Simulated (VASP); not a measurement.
# KF: single point with PBE0

The system is KF.

```xyz
2
Lattice="0.0000 2.6719 2.6719 2.6719 0.0000 2.6719 2.6719 2.6719 0.0000" Properties=species:S:1:pos:R:3 pbc="T T T"
K     0.0000    0.0000    0.0000
F     2.6719    2.6719    2.6719
```

- Program: VASP 6.6.1
- Task: single point
- Functional: PBE0
- Potentials or basis: VASP PAW PBE potentials, release 64 (K_sv, F)
- Cutoff: 520 eV
- k mesh: 6 × 6 × 6
- Occupations: fermi-dirac, width 0.05 eV
- Spin: no spin polarisation
- Dipole correction: no
- Grid for exact exchange (PRECFOCK): Normal
- Further INCAR settings: ALGO = Normal; EDIFF = 1e-06; NBANDS = 15
- Share of exact exchange: 0.25

```yaml
Pressure: 0.5 GPa
Band_gap_on_the_k_mesh: 8.94 eV
```

Levels at points of the mesh, in eV from the valence-band top:
| k point | band 5 | band 6 | band 7 | band 8 | band 9 | band 10 | band 11 | band 12 |
| --- | --- | --- | --- | --- | --- | --- | --- | --- |
| (0.00, 0.00, 0.00) | -9.54 | 0.00 | 0.00 | 0.00 | 8.94 | 13.82 | 13.82 | 13.82 |
| (0.50, 0.00, 0.00) | -9.57 | -0.79 | -0.35 | -0.35 | 12.00 | 13.45 | 15.35 | 15.35 |
| (0.50, 0.50, 0.00) | -9.76 | -0.20 | -0.06 | -0.06 | 11.11 | 13.42 | 14.72 | 17.05 |

It took 18 min on 1 thread of Intel(R) Xeon(R) Platinum 8488C (Sapphire Rapids), on a shared host, peak memory 0.18 GiB.

Caveat: the PAW data sets were made with another functional, which shifts forces and pressure a little.
